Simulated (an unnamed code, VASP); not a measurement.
## Two plane-wave programs on Y3Ge

File POSCAR:

```
Y3Ge
1.0
   -2.2653940000      2.2653940000      5.1970200000
    2.2653940000     -2.2653940000      5.1970200000
    2.2653940000      2.2653940000     -5.1970200000
Y Ge
3 1
Direct
    0.5000000000      0.5000000000      0.0000000000
    0.2500000000      0.7500000000      0.5000000000
    0.7500000000      0.2500000000      0.5000000000
    0.0000000000      0.0000000000      0.0000000000
```

Contents of INCAR.step1:

```
SYSTEM = Y3Ge
PREC = Accurate
ENCUT = 520
ISMEAR = -1
SIGMA = 0.05
LREAL = .FALSE.
LASPH = .TRUE.
NELM = 60
NBANDS = 32
GGA = PE
ALGO = Normal
EDIFF = 1E-4
LWAVE = .TRUE.
LCHARG = .FALSE.
```

Contents of INCAR.step2:

```
SYSTEM = Y3Ge
PREC = Accurate
ENCUT = 520
EDIFF = 1E-6
ISMEAR = -1
SIGMA = 0.05
LREAL = .FALSE.
LASPH = .TRUE.
NELM = 60
ALGO = Normal
ISIF = 2
LWAVE = .FALSE.
LCHARG = .FALSE.
METAGGA = R2SCAN
LMIXTAU = .TRUE.
NBANDS = 32
ISTART = 1
```

Contents of KPOINTS:

```
Automatic mesh
0
G
  5 5 5
  0 0 0
```

File input.yaml:

```yaml
crystal:
  lattice:
    - [-2.265394, 2.265394, 5.19702]
    - [2.265394, -2.265394, 5.19702]
    - [2.265394, 2.265394, -5.19702]
  atoms:
    - { symbol: "Y", position: [0.5, 0.5, 0.0] }
    - { symbol: "Y", position: [0.25, 0.75, 0.5] }
    - { symbol: "Y", position: [0.75, 0.25, 0.5] }
    - { symbol: Ge, position: [0.0, 0.0, 0.0] }
hamiltonian:
  xc: r2scan
  pseudopotentials: { kind: paw }
kpoints:
  mp_grid: { grid: [5, 5, 5] }
  band_path:
    path:
      - [[0.0, 0.0, 0.0], [0.0, 0.0, 0.5], [-0.0950054939, 0.0950054939, 0.5], [-0.2975027469, 0.2975027469, 0.2975027469], [0.0, 0.0, 0.0], [0.5, 0.5, -0.5], [0.2975027469, 0.7024972531, -0.2975027469], [0.0, 0.5, 0.0], [0.25, 0.25, 0.25], [0.5, 0.5, -0.0950054939], [0.5, 0.5, -0.5]]
      - [[0.0, 0.0, 0.5], [0.25, 0.25, 0.25]]
    npoints: 14
scf:
  occupations: { method: fermi_dirac, width: 0.05 }
  n_extra_bands: 10
output:
  forces: true
  stress: true
  eigenvalues: true
  fatbands: false
```

Alike in both runs: functional r2SCAN; k mesh 5 × 5 × 5; occupations fermi-dirac, width 0.05 eV; no spin polarisation.

|  | VASP | unnamed code |
| --- | --- | --- |
| version | VASP 6.6.1 | unnamed code |
| potentials or method | VASP PAW PBE potentials, release 64 (Y_sv, Ge_d) | unnamed-code PAW |
| plane-wave cutoff (eV) | 520 | 500 |
| valence electrons in the cell | 47 | 47 |
| task | single point | band structure |

The unnamed code gave:

```
gap on the k mesh at the Fermi level (eV)                     : none
pressure (GPa)                                                : -0.4
traceless stress, the component that is largest in VASP (GPa) : 0.45
```

**Question.** Estimate VASP's values.

**Answer.** gap on the k mesh at the Fermi level (eV): none; pressure (GPa): -0.4; traceless stress, the component that is largest in VASP (GPa): 0.46.

VASP's potentials were made for PBE, not for r2SCAN. A gap of «none» marks a metal or a gap that the smearing closes.

How long it took:

- unnamed code: 15 s of wall time on 2 threads of an Arm Neoverse V1, started by `dft run input.yaml --threads 2 --pin off --max-ram 5632MiB --backend cpu --events-out ev --progress --plain --runs-dir out`.

Each time is that of a single run on a shared host, so it is rough. A time includes anything else that the run computed. The unnamed code was a development build. These times show the scale of the cost.
